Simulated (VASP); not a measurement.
# LiGe4N3 (P-3m1) in VASP: relaxation of cell and atoms with PBE

Aim: the relaxation of cell and atoms of LiGe4N3 with PBE.

All numbers are computed with VASP 6.6.1; they aren't measurements. Logs are shortened: lines on timing, memory, paths and dates and some standing lists are left out, and cuts for length are marked.

## 1. The cell of the first run

Symmetry: P-3m1, No. 164, trigonal system. Conventional cell: a = 3.200 Å, b = 3.200 Å, c = 12.800 Å, α = 90.00°, β = 90.00°, γ = 120.00°. Li (site symmetry -3m) has 6 N at 2.18 Å and 6 Ge at 2.85 Å within 2.9 Å. Ge (site symmetry 3m) has 3 N at 2.11 Å and 3 Li at 2.85 Å within 2.9 Å. Within 3.0 Å of Ge (site symmetry 3m) lie 3 N at 2.25 Å. N (site symmetry 3m) has 3 Ge at 2.11 Å and 3 Li at 2.18 Å within 2.8 Å. Within 3.0 Å of N (site symmetry -3m) lie 6 Ge at 2.25 Å.

## 2. Relaxation of cell and atoms, PBE

The input, INCAR:

```
SYSTEM = LiGe4N3
PREC = Accurate ; ENCUT = 750
EDIFF = 1E-7 ; ISMEAR = 0
SIGMA = 0.15 ; LREAL = .False.
LASPH = .True. ; NELM = 120
ALGO = Normal ; ISIF = 3
LWAVE = .False. ; LCHARG = .False.
GGA = PE ; IBRION = 2
NSW = 36 ; EDIFFG = -0.08
GGA_COMPAT = .False. ; NELMIN = 4
```

The input, KPOINTS:

```
regular mesh
0
Gamma
  4 4 1
  0 0 0
```

The input, POSCAR:

```
LiGe4N3
1.0
    3.2000000000      0.0000000000      0.0000000000
   -1.6000000000      2.7712812900      0.0000000000
    0.0000000000      0.0000000000     12.8000000000
Li Ge N
1 4 3
Direct
    0.0000000000      0.0000000000      0.0000000000
    0.6666666700      0.3333333300      0.1700000000
    0.3333333300      0.6666666700      0.8300000000
    0.6666666700      0.3333333300      0.6000000000
    0.3333333300      0.6666666700      0.4000000000
    0.3333333300      0.6666666700      0.0900000000
    0.6666666700      0.3333333300      0.9100000000
    0.0000000000      0.0000000000      0.5000000000
```

Potentials or basis: VASP PAW PBE potentials, release 64 (Li_sv, Ge_d, N).

Launch:

```sh
$ cat potpaw_PBE.64/Li_sv/POTCAR potpaw_PBE.64/Ge_d/POTCAR potpaw_PBE.64/N/POTCAR > POTCAR
$ mpirun -np 1 vasp_std > vasp.out
```

OUTCAR:

```text
SYSTEM = LiGe4N3
   PREC = Accurate
   ENCUT = 750
   EDIFF = 1E-7
   ISMEAR = 0
   LREAL = .False.
   LASPH = .True.
   NELM = 120
   ISIF = 3
   GGA = PE
   IBRION = 2
   NSW = 36
   EDIFFG = -0.08
   NELMIN = 4

 ion  position               nearest neighbor table
   1  0.000  0.000  0.000-   6 2.18   7 2.18   6 2.18   7 2.18   7 2.18   6 2.18
   2  0.667  0.333  0.170-   6 2.11   6 2.11   6 2.11
   3  0.333  0.667  0.830-   7 2.11   7 2.11   7 2.11
   4  0.667  0.333  0.600-   8 2.25   8 2.25   8 2.25
   5  0.333  0.667  0.400-   8 2.25   8 2.25   8 2.25
   6  0.333  0.667  0.090-   2 2.11   2 2.11   2 2.11   1 2.18   1 2.18   1 2.18
   7  0.667  0.333  0.910-   3 2.11   3 2.11   3 2.11   1 2.18   1 2.18   1 2.18
   8  0.000  0.000  0.500-   4 2.25   5 2.25   5 2.25   4 2.25   4 2.25   5 2.25

  LATTYP: Found a hexagonal cell.
 ALAT       =     3.2000000000
 C/A-ratio  =     4.0000000000

  Lattice vectors:

 A1 = (   3.2000000000,   0.0000000000,   0.0000000000)
 A2 = (  -1.6000000000,   2.7712812900,   0.0000000000)
 A3 = (   0.0000000000,   0.0000000000,  12.8000000000)

Analysis of symmetry for initial positions (statically):
=====================================================================
 Subroutine PRICEL returns:
 Original cell was already a primitive cell.

 Routine SETGRP: Setting up the symmetry group for a
 hexagonal supercell.

 Subroutine GETGRP returns: Found 12 space group operations
 (whereof 12 operations were pure point group operations)
 out of a pool of 24 trial point group operations.

The static configuration has the point symmetry D_3d.

Analysis of symmetry for dynamics (positions and initial velocities):
=====================================================================
 Subroutine PRICEL returns:
 Original cell was already a primitive cell.

 Routine SETGRP: Setting up the symmetry group for a
 hexagonal supercell.

 Subroutine GETGRP returns: Found 12 space group operations
 (whereof 12 operations were pure point group operations)
 out of a pool of 24 trial point group operations.

The dynamic configuration has the point symmetry D_3d.

 Subroutine INISYM returns: Found 12 space group operations
 (whereof 12 operations are pure point group operations),
 and found     1 'primitive' translations

----------------------------------------------------------------------------------------

                                     Primitive cell

  volume of cell :     113.5117

  direct lattice vectors                    reciprocal lattice vectors
     3.200000000  0.000000000  0.000000000     0.312500000  0.180421959  0.000000000
    -1.600000000  2.771281290  0.000000000     0.000000000  0.360843919  0.000000000
     0.000000000  0.000000000 12.800000000     0.000000000  0.000000000  0.078125000

  length of vectors
     3.200000000  3.199999998 12.800000000     0.360843918  0.360843919  0.078125000

  position of ions in fractional coordinates (direct lattice)
     0.000000000  0.000000000  0.000000000
     0.666666670  0.333333330  0.170000000
     0.333333330  0.666666670  0.830000000
     0.666666670  0.333333330  0.600000000
     0.333333330  0.666666670  0.400000000
     0.333333330  0.666666670  0.090000000
     0.666666670  0.333333330  0.910000000
     0.000000000  0.000000000  0.500000000

  ion indices of the primitive-cell ions
   primitive index   ion index
                 1           1
                 2           2
                 3           3
                 4           4
                 5           5
                 6           6
                 7           7
                 8           8

----------------------------------------------------------------------------------------

 KPOINTS: regular mesh

Automatic generation of k-mesh.
 Grid dimensions read from file:
 generate k-points for:    4    4    1

 Generating k-lattice:

  Cartesian coordinates                     Fractional coordinates (reciprocal lattice)
     0.078125000  0.045105490  0.000000000     0.250000000  0.000000000  0.000000000
     0.000000000  0.090210980  0.000000000     0.000000000  0.250000000  0.000000000
     0.000000000  0.000000000  0.078125000     0.000000000  0.000000000  1.000000000

  Length of vectors
     0.090210980  0.090210980  0.078125000

  Shift w.r.t. Gamma in fractional coordinates (k-lattice)
     0.000000000  0.000000000  0.000000000

 Subroutine IBZKPT returns following result:
 ===========================================

 Found      4 irreducible k-points:

 Following reciprocal coordinates:
            Coordinates               Weight
  0.000000  0.000000  0.000000      1.000000
  0.250000  0.000000  0.000000      6.000000
  0.500000  0.000000  0.000000      3.000000
  0.250000  0.250000  0.000000      6.000000
   k-points           NKPTS =      4   k-points in BZ     NKDIM =      4   number of bands    NBANDS=     44
   number of dos      NEDOS =    301   number of ions     NIONS =      8
   total plane-waves  NPLWV = 108000
   dimension x,y,z NGX =    30 NGY =   30 NGZ =  120
   dimension x,y,z NGXF=    60 NGYF=   60 NGZF=  240
   ions per type =               1   4   3
   NGX,Y,Z   is equivalent  to a cutoff of  15.59, 15.59, 15.59 a.u.
   NGXF,Y,Z  is equivalent  to a cutoff of  31.17, 31.17, 31.17 a.u.
 SYSTEM =  LiGe4N3
   PREC   = accura    normal or accurate (medium, high low for compatibility)
   ISTART =      0    job   : 0-new  1-cont  2-samecut
   ICHARG =      2    charge: 1-file 2-atom 10-const
   ISPIN  =      1    spin polarized calculation?
   LNONCOLLINEAR =      F non collinear calculations
   LSORBIT =      F    spin-orbit coupling
   LASPH  =      T    aspherical Exc in radial PAW
   ENCUT  =  750.0 eV  55.12 Ry    7.42 a.u.   7.15  7.15 28.58*2*pi/ulx,y,z
   NELM   =    120;   NELMIN=  4; NELMDL= -5     # of ELM steps
   EDIFF  = 0.1E-06   stopping-criterion for ELM
   LREAL  =      F    real-space projection
   EDIFFG = -.8E-01   stopping-criterion for IOM
   NSW    =     36    number of steps for IOM
   IBRION =      2    ionic relax: 0-MD 1-quasi-New 2-CG
   NFREE  =      1    steps in history (QN), initial steepest desc. (CG)
   ISIF   =      3    stress and relaxation
   ISYM   =      2    0-nonsym 1-usesym 2-fastsym
   POTIM  = 0.5000    time-step for ionic-motion
   TEBEG  =    0.0;   TEEND  =   0.0 temperature during run
   PSTRESS=    0.0 pullay stress
   NELECT =      74.0000    total number of electrons
   NUPDOWN=      -1.0000    fix difference up-down
   EMIN   =  10.00;   EMAX   =-10.00  energy-range for DOS
   EFERMI =   0.00;   METHOD = LEGACY
   ISMEAR =     0;   SIGMA  =   0.15  broadening in eV -4-tet -1-fermi 0-gaus
   EFERMI_NEDOS =   21; number of points for ismear=-14 and -15
   IALGO  =     38    algorithm
   IMIX   =      4    mixing-type and parameters
     AMIX     =   0.40;   BMIX     =  1.00
     AMIX_MAG =   1.60;   BMIX_MAG =  1.00
  volume/ion in A,a.u.               =      14.19        95.75
  Fermi-wavevector in a.u.,A,eV,Ry     =   1.419510  2.682486 27.415869  2.015010
  Thomas-Fermi vector in A             =   2.540523
   LORBIT       =      0    0 simple, 1 ext, 2 COOP (PROOUT), +10 PAW based schemes
   GGA     = PE    functional components
   LHFCALC =     F    Hartree Fock is set to
   AEXX    =    0.0000 exact exchange contribution
   IVDW    =     0    specifies the selected vdW correction
   LEPSILON=     F    determine dielectric tensor
   LRPA    =     F    only Hartree local field effects (RPA)
 conjugate gradient relaxation of ions
 non-spin polarized calculation
 Gauss-broadening in eV      SIGMA  =   0.15
  energy-cutoff  :      750.00
  volume of cell :      113.51
 maximum number of plane-waves:      5292
 NGX is ok and might be reduce to    30

--------------------------------------- Ionic step        1  -------------------------------------------

 number of electron      74.0000011 magnetization

 Free energy of the ion-electron system (eV)
  ---------------------------------------------------
  ext. energy  EPLUGINS =         0.00000000
  ---------------------------------------------------
  free energy    TOTEN  =       -43.14818488 eV

  energy without entropy =      -43.11925791  energy(sigma->0) =      -43.13372140

------------------------ aborting loop because EDIFF is reached ----------------------------------------

  FORCE on cell =-STRESS in cart. coord.  units (eV):
  Direction    XX          YY          ZZ          XY          YZ          ZX
  --------------------------------------------------------------------------------------
  -------------------------------------------------------------------------------------
  Total       -5.7784929     -5.7784929      0.1073979      0.0000000      0.0000000      0.0000000
  in kB      -81.5613884    -81.5613883      1.5158841      0.0000000      0.0000000      0.0000000
  external PRESSURE =     -53.8689642 kB  Pullay stress =       0.0000000 kB
[... 107 lines left out ...]
  FREE ENERGIE OF THE ION-ELECTRON SYSTEM (eV)
  ---------------------------------------------------
  free  energy   TOTEN  =       -43.5522405529 eV

  energy  without entropy=      -43.5233142390  energy(sigma->0) =      -43.53777740

[... ionic steps 4 to 11 ...]

--------------------------------------- Ionic step       12  -------------------------------------------

 number of electron      74.0000004 magnetization

------------------------ aborting loop because EDIFF is reached ----------------------------------------
[... 79 lines left out ...]
--------------------------------------- Ionic step       14  -------------------------------------------

 number of electron      74.0000007 magnetization

 Free energy of the ion-electron system (eV)
  ---------------------------------------------------
  ext. energy  EPLUGINS =         0.00000000
  ---------------------------------------------------
  free energy    TOTEN  =       -43.78784777 eV

  energy without entropy =      -43.75892230  energy(sigma->0) =      -43.77338504

 E-fermi :   6.1634     XC(G=0): -11.0603

 val. band max:        6.1177382786   @ k =   0.2500   0.0000   0.0000
 cond. band min:       6.6097984568   @ k =   0.0000   0.0000   0.0000
 fundamental gap:      0.4920601782
 Fermi energy:         6.1634235684

 k-point     1 :       0.0000    0.0000    0.0000
  band No.  band energies     occupation
      1     -39.2683      2.00000
      2     -18.7956      2.00000
      3     -18.7945      2.00000
      4     -18.7945      2.00000
      5     -18.7917      2.00000
      6     -18.7876      2.00000
[... 36 lines left out ...]
     43      12.7600      0.00000
     44      13.3933      0.00000

 k-point     2 :       0.2500    0.0000    0.0000
  band No.  band energies     occupation
      1     -39.2614      2.00000
      2     -18.8163      2.00000
      3     -18.8019      2.00000
      4     -18.7872      2.00000
      5     -18.7739      2.00000
      6     -18.7650      2.00000
[... 36 lines left out ...]
     43      11.1293      0.00000
     44      11.4814      0.00000

 k-point     3 :       0.5000    0.0000    0.0000
  band No.  band energies     occupation
      1     -39.2545      2.00000
      2     -18.8430      2.00000
      3     -18.8147      2.00000
      4     -18.8117      2.00000
      5     -18.7814      2.00000
      6     -18.7701      2.00000
[... 36 lines left out ...]
     43      10.3703      0.00000
     44      11.6156      0.00000

 k-point     4 :       0.2500    0.2500    0.0000
  band No.  band energies     occupation
      1     -39.2545      2.00000
      2     -18.8261      2.00000
      3     -18.7875      2.00000
      4     -18.7819      2.00000
      5     -18.7816      2.00000
      6     -18.7691      2.00000
[... 71 lines left out ...]
  FREE ENERGIE OF THE ION-ELECTRON SYSTEM (eV)
  ---------------------------------------------------
  free  energy   TOTEN  =       -43.7878477728 eV

  energy  without entropy=      -43.7589223029  energy(sigma->0) =      -43.77338504

 reached required accuracy - stopping structural energy minimisation
```

Run time: 13 min. Hardware: 1 thread of Intel Xeon 8481C, shared host; peak memory 0.34 GiB.

Results:

| Property | Result |
| --- | --- |
| Free energy | -43.7878 eV |
| Relaxed volume | 13.40 Å³/atom |
| Relaxed cell | a = 3.058 Å, b = 3.058 Å, c = 13.236 Å, α = 90.00°, β = 90.00°, γ = 120.00° |
| Space group after relaxing (to 0.1 Å) | P-3m1 (No. 164) |
| Energy gained by relaxing | 80.0 meV/atom |
| Ionic steps | 14 |
| Pressure after relaxing | 0.1 GPa |
| Largest force after relaxing | 0.068 eV/Å |
| Band gap on the k mesh | zero (bands 37 and 38 overlap by 0.93 eV) |

Forces in eV/Å, atoms in the order of the input:
```
Li   0.000  0.000  0.000
Ge   0.000  0.000 -0.035
Ge   0.000  0.000  0.035
Ge   0.000  0.000  0.024
Ge   0.000  0.000 -0.024
N    0.000  0.000  0.068
N    0.000  0.000 -0.068
N    0.000  0.000  0.000
```

Step by step:
| step | energy change (eV) | largest force (eV/Å) | pressure (GPa) | volume (Å³) |
| --- | --- | --- | --- | --- |
| 1 | 0.0000 | 1.7653 | -5.39 | 113.51 |
| 2 | -0.4038 | 0.9957 | 2.31 | 105.81 |
| 3 | -0.4041 | 0.9477 | 2.12 | 105.99 |
| 4 | -0.5381 | 0.4883 | 0.58 | 106.26 |
| 5 | -0.5386 | 0.4821 | 0.51 | 106.27 |
| 6 | -0.5748 | 0.3796 | -0.14 | 106.96 |
| 7 | -0.5879 | 0.5984 | -0.69 | 107.65 |
| 8 | -0.6098 | 0.3096 | 0.18 | 107.46 |
| 9 | -0.6133 | 0.3349 | 0.71 | 107.34 |
| 10 | -0.6248 | 0.1944 | 0.13 | 107.95 |
| 11 | -0.6290 | 0.2228 | -0.47 | 108.60 |
| 12 | -0.6344 | 0.0727 | -0.51 | 108.27 |
| 13 | -0.6363 | 0.1313 | -0.55 | 107.94 |
| 14 | -0.6397 | 0.0681 | 0.10 | 107.19 |

Final structure:
```xyz
8
Lattice="3.0579 0.0000 0.0000 -1.5290 2.6482 0.0000 0.0000 0.0000 13.2362" Properties=species:S:1:pos:R:3 pbc="T T T"
Li    1.5290    2.6482   13.2362
Ge    1.5290    0.8827    2.3862
Ge    0.0000    1.7655   10.8500
Ge    1.5290    0.8827    7.9634
Ge    0.0000    1.7655    5.2728
N     0.0000    1.7655    1.4383
N     1.5290    0.8827   11.7980
N     1.5290    2.6482    6.6181
```

Levels at points of the mesh, in eV from the Fermi level:
```
           k point  band 34  band 35  band 36  band 37  band 38  band 39  band 40  band 41
(0.00, 0.00, 0.00)    -1.85    -1.85    -1.67     0.45     1.44     3.13     3.98     6.10
(0.50, 0.00, 0.00)    -3.31    -2.55    -2.23    -1.17    -0.48     1.46     1.51     2.55
```

Caveat: the k points lie up to 0.59 Å⁻¹ apart in the final cell, too coarse for converged energies and pressures of a metal; the relaxation stopped at a loose force limit of 0.08 eV/Å, so its end isn't a converged minimum.

The gap in the log of VASP goes by the Fermi energy; the results here count the filled bands.